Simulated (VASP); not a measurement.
# Sr (C2/m) in VASP: further runs

The runs below take Sr through single point, with PBE.

Program: VASP 6.6.1. These are calculated values, not measurements. Logs are shortened: lines on timing, memory, paths and dates and some standing lists are left out, and cuts for length are marked.

## Step 1: The cell of the first run

Symmetry: C2/m, No. 12, monoclinic system. Conventional cell: a = 7.241 Å, b = 4.183 Å, c = 10.825 Å, α = 90.00°, β = 102.67°, γ = 90.00°. Sr (site symmetry 2/m) has 12 Sr at 4.18 to 4.27 Å within 5.5 Å. Within 5.5 Å of Sr (site symmetry m) lie 12 Sr at 4.18 to 4.28 Å.

## Step 2: Single point, PBE (biaxial strain in the a-b plane: -2.0 %, then relaxed in part)

INCAR reads:

```
PREC = Accurate
ENCUT = 520
EDIFF = 1E-7
ISMEAR = 0
SIGMA = 0.1
LREAL = F
LASPH = T
NELM = 100
ALGO = Normal
ISIF = 2
LWAVE = F
LCHARG = F
GGA = PE
NBANDS = 39
```

KPOINTS reads:

```
regular mesh
0
Gamma
  6 8 4
```

POSCAR reads:

```
Sr
1.0
    7.2414870584      0.0000000000      0.0082103727
    0.0000000000      4.1828244527      0.0000000000
   -2.3868655970      0.0000000000     10.5590015040
Sr
6
Direct
    0.0000000000      0.0000000000      0.5000000000
    0.2221692357      0.0000000000      0.1671851493
    0.7778307643      0.0000000000      0.8328148507
    0.5000000000      0.5000000000      0.5000000000
    0.7221692357      0.5000000000      0.1671851493
    0.2778307643      0.5000000000      0.8328148507
```

Potentials or basis: VASP PAW PBE potentials, release 64 (Sr_sv).

Launch:

```
cat potpaw_PBE.64/Sr_sv/POTCAR > POTCAR
mpirun -np 1 vasp_std > vasp.out
```

OUTCAR:

```text
PREC = Accurate
   ENCUT = 520
   EDIFF = 1E-7
   ISMEAR = 0
   LREAL = F
   LASPH = T
   NELM = 100
   ISIF = 2
   GGA = PE

 ion  position               nearest neighbor table
   1  0.000  0.000  0.500-   4 4.18   4 4.18   4 4.18   4 4.18   2 4.26   3 4.26   5 4.27   6 4.27
                             6 4.27   5 4.27
   2  0.222  0.000  0.167-   5 4.18   5 4.18   5 4.18   5 4.18   1 4.26   4 4.27   4 4.27   6 4.28
                             6 4.28   3 4.28
   3  0.778  0.000  0.833-   6 4.18   6 4.18   6 4.18   6 4.18   1 4.26   4 4.27   4 4.27   5 4.28
                             5 4.28   2 4.28
   4  0.500  0.500  0.500-   1 4.18   1 4.18   1 4.18   1 4.18   6 4.26   5 4.26   2 4.27   3 4.27
                             3 4.27   2 4.27
   5  0.722  0.500  0.167-   2 4.18   2 4.18   2 4.18   2 4.18   4 4.26   1 4.27   1 4.27   3 4.28
                             3 4.28   6 4.28
   6  0.278  0.500  0.833-   3 4.18   3 4.18   3 4.18   3 4.18   4 4.26   1 4.27   1 4.27   2 4.28
                             2 4.28   5 4.28

  LATTYP: Found a simple monoclinic cell.
 ALAT       =     7.2414917128
 B/A-ratio  =     0.5776191728
 C/A-ratio  =     1.4949152502
 COS(beta)  =    -0.2193811512

  Lattice vectors:

 A1 = (   7.2414870584,   0.0000000000,   0.0082103727)
 A2 = (   0.0000000000,   4.1828244527,   0.0000000000)
 A3 = (  -2.3868655970,   0.0000000000,  10.5590015040)

Analysis of symmetry for initial positions (statically):
=====================================================================
 Subroutine PRICEL returns following result:

  LATTYP: Found a base centered monoclinic cell.
 ALAT       =     7.2414917128
 B/A-ratio  =     0.5776191728
 C/A-ratio  =     1.4949152502
 COS(beta)  =    -0.2193811512

  Lattice vectors:

 A1 = (   3.6207435292,  -2.0914122264,   0.0041051863)
 A2 = (   3.6207435292,   2.0914122263,   0.0041051863)
 A3 = (  -2.3868655970,   0.0000000000,  10.5590015040)

   2 primitive cells build up your supercell.

 Routine SETGRP: Setting up the symmetry group for a
 simple monoclinic supercell.

 Subroutine GETGRP returns: Found  4 space group operations
 (whereof  4 operations were pure point group operations)
 out of a pool of  4 trial point group operations.

The static configuration has the point symmetry C_2h.

Analysis of symmetry for dynamics (positions and initial velocities):
=====================================================================
 Subroutine PRICEL returns following result:

[... 126 lines left out ...]
   NSW    =      0    number of steps for IOM
   IBRION =     -1    ionic relax: 0-MD 1-quasi-New 2-CG
   NFREE  =      0    steps in history (QN), initial steepest desc. (CG)
   ISIF   =      2    stress and relaxation
   ISYM   =      2    0-nonsym 1-usesym 2-fastsym
   POTIM  = 0.5000    time-step for ionic-motion
   TEBEG  =    0.0;   TEEND  =   0.0 temperature during run
   PSTRESS=    0.0 pullay stress
   NELECT =      60.0000    total number of electrons
   NUPDOWN=      -1.0000    fix difference up-down
   EMIN   =  10.00;   EMAX   =-10.00  energy-range for DOS
   EFERMI =   0.00;   METHOD = LEGACY
   ISMEAR =     0;   SIGMA  =   0.10  broadening in eV -4-tet -1-fermi 0-gaus
   EFERMI_NEDOS =   21; number of points for ismear=-14 and -15
   IALGO  =     38    algorithm
   IMIX   =      4    mixing-type and parameters
     AMIX     =   0.40;   BMIX     =  1.00
     AMIX_MAG =   1.60;   BMIX_MAG =  1.00
  volume/ion in A,a.u.               =      53.32       359.81
  Fermi-wavevector in a.u.,A,eV,Ry     =   0.937090  1.770844 11.947794  0.878138
  Thomas-Fermi vector in A             =   2.064166
   LORBIT       =      0    0 simple, 1 ext, 2 COOP (PROOUT), +10 PAW based schemes
   GGA     = PE    functional components
   LHFCALC =     F    Hartree Fock is set to
   AEXX    =    0.0000 exact exchange contribution
   IVDW    =     0    specifies the selected vdW correction
   LEPSILON=     F    determine dielectric tensor
   LRPA    =     F    only Hartree local field effects (RPA)
 non-spin polarized calculation
 Gauss-broadening in eV      SIGMA  =   0.10
  energy-cutoff  :      520.00
  volume of cell :      319.91
 maximum number of plane-waves:      8642
 NGX is ok and might be reduce to    54

 number of electron      60.0000002 magnetization

 Free energy of the ion-electron system (eV)
  ---------------------------------------------------
  ext. energy  EPLUGINS =         0.00000000
  ---------------------------------------------------
  free energy    TOTEN  =        -9.80966267 eV

  energy without entropy =       -9.77355629  energy(sigma->0) =       -9.79160948

 E-fermi :   1.7055     XC(G=0):  -7.4445

 val. band max:        1.7028301588   @ k =   0.5000   0.3750   0.2500
 cond. band min:       1.7063097891   @ k =   0.0000   0.3750   0.5000
 fundamental gap:      0.0034796303
 Fermi energy:         1.7055397581

 k-point     1 :       0.0000    0.0000    0.0000
  band No.  band energies     occupation
      1     -34.8692      2.00000
      2     -34.8604      2.00000
      3     -34.8544      2.00000
      4     -34.8526      2.00000
      5     -34.8507      2.00000
      6     -34.8436      2.00000
[... 997 lines left out ...]
     38       3.1949      0.00000
     39       3.3644      0.00000

 [... further k-points ...]

------------------------ aborting loop because EDIFF is reached ----------------------------------------

  FORCE on cell =-STRESS in cart. coord.  units (eV):
  Direction    XX          YY          ZZ          XY          YZ          ZX
  --------------------------------------------------------------------------------------
  -------------------------------------------------------------------------------------
  Total        1.1846821      1.2941092      0.0127391      0.0000000      0.0000000      0.0078079
  in kB        5.9330891      6.4811184      0.0637997      0.0000000      0.0000000      0.0391031
  external PRESSURE =       4.1593358 kB  Pullay stress =       0.0000000 kB

 VOLUME and BASIS-vectors are now :
 -----------------------------------------------------------------------------
  energy-cutoff  :      520.00
  volume of cell :      319.91
      direct lattice vectors                 reciprocal lattice vectors
     7.241487058  0.000000000  0.008210373     0.138057800  0.000000000  0.031208009
     0.000000000  4.182824453  0.000000000     0.000000000  0.239072907  0.000000000
    -2.386865597  0.000000000 10.559001504    -0.000107350  0.000000000  0.094681658

 POSITION                                       TOTAL-FORCE (eV/Angst)
 -----------------------------------------------------------------------------------
     -1.19343      0.00000      5.27950        -0.000000     -0.000000      0.000000
      1.20979      0.00000      1.76713        -0.000116     -0.000000     -0.002641
      3.64483      0.00000      8.80008         0.000116     -0.000000      0.002641
      2.42731      2.09141      5.28361        -0.000000     -0.000000      0.000000
      4.83053      2.09141      1.77124        -0.000116      0.000000     -0.002641
      0.02409      2.09141      8.79597         0.000116      0.000000      0.002641
 -----------------------------------------------------------------------------------
    total drift:                               -0.000000      0.000000      0.000000

  FREE ENERGIE OF THE ION-ELECTRON SYSTEM (eV)
  ---------------------------------------------------
  free  energy   TOTEN  =        -9.8096626690 eV

  energy  without entropy=       -9.7735562902  energy(sigma->0) =       -9.79160948
```

OSZICAR:

```text
N       E                     dE             d eps       ncg     rms          rms(c)
DAV:   1     0.426633890574E+03    0.42663E+03   -0.27562E+04  5548   0.131E+03
DAV:   2     0.301004190731E+02   -0.39653E+03   -0.38883E+03  6246   0.320E+02
DAV:   3    -0.669891506947E+01   -0.36799E+02   -0.36154E+02  8201   0.669E+01
DAV:   4    -0.962729045401E+01   -0.29284E+01   -0.29134E+01  8121   0.184E+01
DAV:   5    -0.980492780270E+01   -0.17764E+00   -0.17748E+00  7688   0.341E+00    0.283E+01
DAV:   6    -0.980837027278E+01   -0.34425E-02   -0.89160E-02  7080   0.191E+00    0.161E+01
DAV:   7    -0.980901230024E+01   -0.64203E-03   -0.72022E-02  6442   0.205E+00    0.654E-01
DAV:   8    -0.980937451464E+01   -0.36221E-03   -0.97320E-03  8144   0.320E-01    0.211E-01
DAV:   9    -0.980957123677E+01   -0.19672E-03   -0.46601E-04  7107   0.891E-02    0.899E-02
DAV:  10    -0.980965393481E+01   -0.82698E-04   -0.75003E-05  8032   0.349E-02    0.346E-02
DAV:  11    -0.980966331279E+01   -0.93780E-05   -0.92399E-06  7736   0.156E-02    0.591E-03
DAV:  12    -0.980966439657E+01   -0.10838E-05   -0.17465E-06  8298   0.562E-03    0.448E-03
DAV:  13    -0.980966304026E+01    0.13563E-05   -0.24993E-07  5144   0.240E-03    0.116E-03
DAV:  14    -0.980966269492E+01    0.34533E-06   -0.24588E-08  4200   0.101E-03    0.384E-04
DAV:  15    -0.980966266897E+01    0.25955E-07   -0.69563E-09  4200   0.386E-04
   1 F= -.98096627E+01 E0= -.97916095E+01  d E =-.361064E-01
```

Run time: 10 min. Hardware: 1 thread of Intel Xeon Platinum 8488C (Sapphire Rapids), shared host; peak memory 0.78 GiB.

Results:

```yaml
Free_energy: -9.8097 eV
Pressure: 0.4 GPa
Band_gap_on_the_k_mesh: zero (bands 30 and 31 overlap by 0.15 eV)
```

Forces in eV/Å, atoms in the order of the input:
```
Sr   0.000  0.000  0.000
Sr   0.000  0.000 -0.003
Sr   0.000  0.000  0.003
Sr   0.000  0.000  0.000
Sr   0.000  0.000 -0.003
Sr   0.000  0.000  0.003
```

Levels at points of the mesh, in eV from the Fermi level:
```
           k point  band 26  band 27  band 28  band 29  band 30  band 31  band 32  band 33  band 34  band 35
(0.00, 0.00, 0.00)    -2.18    -2.17    -0.96    -0.92    -0.58     0.14     0.20     0.27     0.67     0.68
(0.50, 0.00, 0.00)    -2.77    -1.81    -1.81    -1.03    -1.03     0.38     0.38     0.93     0.93     1.16
(0.00, 0.50, 0.00)    -1.33    -0.39    -0.39    -0.39    -0.39     0.33     0.33     0.42     0.42     0.50
(0.50, 0.50, 0.00)    -1.10    -0.72    -0.72    -0.64    -0.64     0.06     0.06     0.33     0.33     0.35
(0.00, 0.00, 0.50)    -3.28    -1.25    -1.10    -0.73    -0.63    -0.03     0.06     0.33     0.36     1.08
(0.50, 0.00, 0.50)    -2.65    -2.16    -2.16    -0.61    -0.61     0.15     0.15     1.03     1.03     1.09
(0.00, 0.50, 0.50)    -1.07    -1.07    -1.07     0.08     0.08     0.31     0.31     0.31     0.31     0.69
(0.50, 0.50, 0.50)    -0.97    -0.92    -0.92    -0.57    -0.57     0.14     0.14     0.18     0.18     0.27
```

Caveat: the cell differs from its parent crystal (biaxial strain in the a-b plane: -2.0 %, then relaxed in part).

## Step 3: Single point, PBE (biaxial strain in the a-b plane: -2.0 %)

INCAR reads:

```
PREC = Accurate ; ENCUT = 520
EDIFF = 1E-7 ; ISMEAR = 0
SIGMA = 0.1 ; LREAL = F
LASPH = T ; NELM = 100
ALGO = Normal ; ISIF = 2
LWAVE = F ; LCHARG = F
GGA = PE ; NBANDS = 39
```

KPOINTS is that of step 2.

POSCAR reads:

```
Sr
1.0
    7.2414917128      0.0000000000      0.0000000000
    0.0000000000      4.1828244527      0.0000000000
   -2.3988840174      0.0000000000     10.5988033805
Sr
6
Direct
    0.0000000000      0.0000000000      0.5000000000
    0.2223851407      0.0000000000      0.1671601752
    0.7776148593      0.0000000000      0.8328398248
    0.5000000000      0.5000000000      0.5000000000
    0.7223851407      0.5000000000      0.1671601752
    0.2776148593      0.5000000000      0.8328398248
```

Potentials or basis: VASP PAW PBE potentials, release 64 (Sr_sv).

Launch:

```
cat potpaw_PBE.64/Sr_sv/POTCAR > POTCAR
mpirun -np 1 vasp_std > vasp.out
```

Run time: 9.3 min. Hardware: 1 thread of Intel Xeon Platinum 8488C (Sapphire Rapids), shared host; peak memory 0.79 GiB.

It converged, with:

* Free energy: -9.8094 eV
* Pressure: 0.4 GPa
* Band gap on the k mesh: zero (bands 30 and 31 overlap by 0.16 eV)

Forces on the atoms (eV/Å):
```
Sr   0.000  0.000  0.000
Sr  -0.001  0.000 -0.002
Sr   0.001  0.000  0.002
Sr   0.000  0.000  0.000
Sr  -0.001  0.000 -0.002
Sr   0.001  0.000  0.002
```

Stress tensor (GPa, compression positive):
```
 0.57  0.00  0.02
 0.00  0.64  0.00
 0.02  0.00 -0.09
```

Levels at points of the mesh, in eV from the Fermi level:
```
           k point  band 28  band 29  band 30  band 31  band 32  band 33
(0.00, 0.00, 0.00)    -0.96    -0.92    -0.57     0.14     0.19     0.28
(0.50, 0.00, 0.00)    -1.81    -1.03    -1.03     0.37     0.37     0.93
(0.00, 0.50, 0.00)    -0.39    -0.39    -0.39     0.33     0.33     0.43
(0.50, 0.50, 0.00)    -0.72    -0.63    -0.63     0.06     0.06     0.33
(0.00, 0.00, 0.50)    -1.09    -0.72    -0.63    -0.04     0.06     0.33
(0.50, 0.00, 0.50)    -2.16    -0.62    -0.62     0.15     0.15     1.03
(0.00, 0.50, 0.50)    -1.06     0.09     0.09     0.31     0.31     0.32
(0.50, 0.50, 0.50)    -0.92    -0.57    -0.57     0.14     0.14     0.19
```

Caveat: the cell differs from its parent crystal (biaxial strain in the a-b plane: -2.0 %).
